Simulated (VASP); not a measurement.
Ga2P2H: single point with PBE+D3(BJ)

The system is Ga2P2H, a slab with vacuum.

```
CELL_PARAMETERS angstrom
7.76242 0.00000 0.00000
-3.88121 6.72245 0.00000
0.00000 0.00000 18.39681
ATOMIC_POSITIONS crystal
Ga 0.16667 0.33333 0.23900
Ga 0.16667 0.83333 0.23900
Ga 0.66667 0.33333 0.23900
Ga 0.66667 0.83333 0.23900
P 0.33333 0.16667 0.21743
P 0.33333 0.66667 0.21743
P 0.83333 0.16667 0.21743
P 0.83333 0.66667 0.21743
H 0.84630 0.84630 0.28085
H 0.65370 0.65370 0.28085
```

```json
{
  "Program": "VASP 6.6.1",
  "Task": "single point",
  "Functional": "PBE",
  "Dispersion": "D3(BJ)",
  "Potentials or basis": "VASP PAW PBE potentials, release 64 (Ga_d, P, H)",
  "Cutoff": "400 eV",
  "k mesh": "6 × 6 × 1",
  "Occupations": "gaussian, width 0.05 eV",
  "Spin": "no spin polarisation",
  "Dipole correction": "yes",
  "Further INCAR settings": "ALGO = Normal; EDIFF = 1e-06; NBANDS = 48; NELMDL = -8"
}
```

The largest force is 3.124 eV/Å, the band gap on the k mesh is zero (bands 37 and 38 overlap by 0.74 eV) and the dispersion energy per atom is -0.116 eV.

Forces on the atoms (eV/Å):
```
Ga   0.048 -0.028  0.012
Ga   0.621 -0.043 -0.320
Ga   0.348 -0.516 -0.320
Ga  -2.588  1.494 -0.912
P   -0.152  0.088  0.054
P   -0.617  0.024 -0.131
P   -0.330  0.522 -0.131
P    0.702 -0.405 -0.060
H    2.213  1.559  0.904
H   -0.244 -2.696  0.904
```

Levels at points of the mesh, in eV from the Fermi level:
```csv
k point,band 35,band 36,band 37,band 38,band 39,band 40
"(0.00, 0.00, 0.00)",-1.81,-1.77,-0.82,-0.32,0.34,0.72
"(0.50, 0.00, 0.00)",-2.09,-1.81,-0.62,0.26,1.25,1.53
"(0.50, 0.50, 0.00)",-2.20,-1.78,0.42,0.66,1.31,1.34
```

Run time: 21 min on 1 thread of Oxide Virtual Turin-like Processor (shared host), peak memory 0.86 GiB.
